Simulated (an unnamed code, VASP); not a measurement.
**K3AlO2: VASP beside the unnamed code**

INCAR

```
ALGO = Normal
EDIFF = 1E-6
EDIFFG = -0.01
ENCUT = 600
GGA = PE
IBRION = 2
ISIF = 3
ISMEAR = 0
LASPH = True
LCHARG = False
LREAL = False
LWAVE = False
NELM = 60
NSW = 100
PREC = Accurate
SIGMA = 0.02
```

The input KPOINTS:

```
k-points
0
Gamma
  6 6 6
```

The input POSCAR:

```
K3AlO2
1.0
    4.0772242150      2.3539864981      3.0782747839
   -4.0772242150      2.3539864981      3.0782747839
    0.0000000000     -4.7079729962      3.0782747839
K Al O
3 1 2
Direct
    0.0000000000      0.0000000000      0.5000000000
    0.5000000000      0.0000000000      0.0000000000
    0.0000000000      0.5000000000      0.0000000000
    0.5000000000      0.5000000000      0.5000000000
    0.3153238117      0.3153238117      0.3153238117
    0.6846761883      0.6846761883      0.6846761883
```

Input for the unnamed code:

```yaml
crystal:
  lattice:
    - [4.077224215, 2.3539864981, 3.0782747839]
    - [-4.077224215, 2.3539864981, 3.0782747839]
    - [0.0, -4.7079729962, 3.0782747839]
  atoms:
    - { symbol: K, position: [0.0, 0.0, 0.5] }
    - { symbol: K, position: [0.5, 0.0, 0.0] }
    - { symbol: K, position: [0.0, 0.5, 0.0] }
    - { symbol: Al, position: [0.5, 0.5, 0.5] }
    - { symbol: O, position: [0.3153238117, 0.3153238117, 0.3153238117] }
    - { symbol: O, position: [0.6846761883, 0.6846761883, 0.6846761883] }
basis:
  ecutwfc: 420
kpoints:
  mp_grid: { grid: [6, 6, 6] }
hamiltonian:
  xc: pbe
scf:
  occupations: { method: gaussian, width: 0.02 }
output:
  forces: true
  stress: true
  eigenvalues: true
  write_density: true
  write_potential: true
  elf: true
  volumetric_format: npy
relax:
  adjacent_minimum: "off"
  f_tol: 0.01
  max_steps: 80
  cell: { stress_tol: 0.05 }
```

Alike in both runs: task relaxation of cell and atoms; functional PBE; k mesh 6 × 6 × 6; occupations gaussian, width 0.02 eV; no spin polarisation.

```csv
,VASP,unnamed code
version,VASP 6.6.1,unnamed code
potentials or method,"VASP PAW PBE potentials, release 64 (K_sv, Al, O)","scalar-relativistic, plane waves, PAW"
plane-wave cutoff (eV),600,420
valence electrons in the cell,42,42
```

The unnamed code gave:

| Item | Value |
| --- | --- |
| gap on the k mesh at the Fermi level, each at its own relaxed structure (eV) | none |
| relaxed volume (Å³/atom) | 29.72 |
| relaxed length of the cell vector where the two differ most in proportion (Å) | 5.654 |

What did VASP give for the same quantities?

gap on the k mesh at the Fermi level, each at its own relaxed structure (eV): none; relaxed volume (Å³/atom): 29.77; relaxed length of the cell vector where the two differ most in proportion (Å): 5.659.

A gap of «none» marks a metal or a gap that the smearing closes.

Run times:

|  | VASP | unnamed code |
| --- | --- | --- |
| wall time | not given | 206 s |
| run on | 1 core | 1 thread |
| processor | Intel Xeon Platinum 8488C (Sapphire Rapids) | AMD EPYC (Zen 3) |
| launch command | `mpirun -np 1 vasp_std > vasp.out` | `dft run input.yaml --threads 1 --pin off --max-ram 2560MiB --backend cpu --events-out ev --progress --plain --runs-dir out` |

Each run was timed once on a shared host, so it is rough. The unnamed code's time covers its whole relaxation, of 10 steps. The unnamed code was a development build.
